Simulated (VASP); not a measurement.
Runs of VASP 6.6.1 on Ti2Ru. The structure is that of space group Fd-3m (No. 227), or close to it. The cells are those of the table. The cell was generated, and may not be a known phase.

| task | spin | cell | gap on the mesh (eV) | pressure (GPa) |
| --- | --- | --- | --- | --- |
| single point | collinear, ferromagnetic start | a = 5.068 Å, angles 60.0°, 6 atoms | none | 0.1 |
| single point | off | a = 5.339 Å, angles 60.0°, 6 atoms | none | (a) |
| single point | off | a = 5.068 Å, angles 60.0°, 6 atoms | none | 0.0 |
| relaxation of cell and atoms | off | relaxed from a = 5.339 Å, angles 60.0°, 6 atoms | none | 0.0 |

Alike in all rows: level PBE; potentials or basis VASP PAW PBE potentials, release 64 (Ti_sv, Ru_pv); k mesh 4 × 4 × 4; cutoff (eV) 500; smearing gaussian 0.1 eV.

Q: Fill in the values left out.

A: (a) -16.3.

Caveats: all runs use coarse meshes; a moment this small can come from the mesh or the smearing (at least some runs).

A k mesh can miss the band edges, and the runs leave out spin-orbit coupling on Ru.

A gap of «none» marks levels without a gap at the run's occupations.

Wall times with 6 atoms in the input: PBE single point (3 runs), 70 s to 3.2 min each; PBE cell relaxation, 4.9 min. They ran on one MPI rank of Intel Xeon 8481C. Launch command: `mpirun -np 1 vasp_std > vasp.out`. Each time covers all that its run computed. The hosts were shared, so the times are rough.
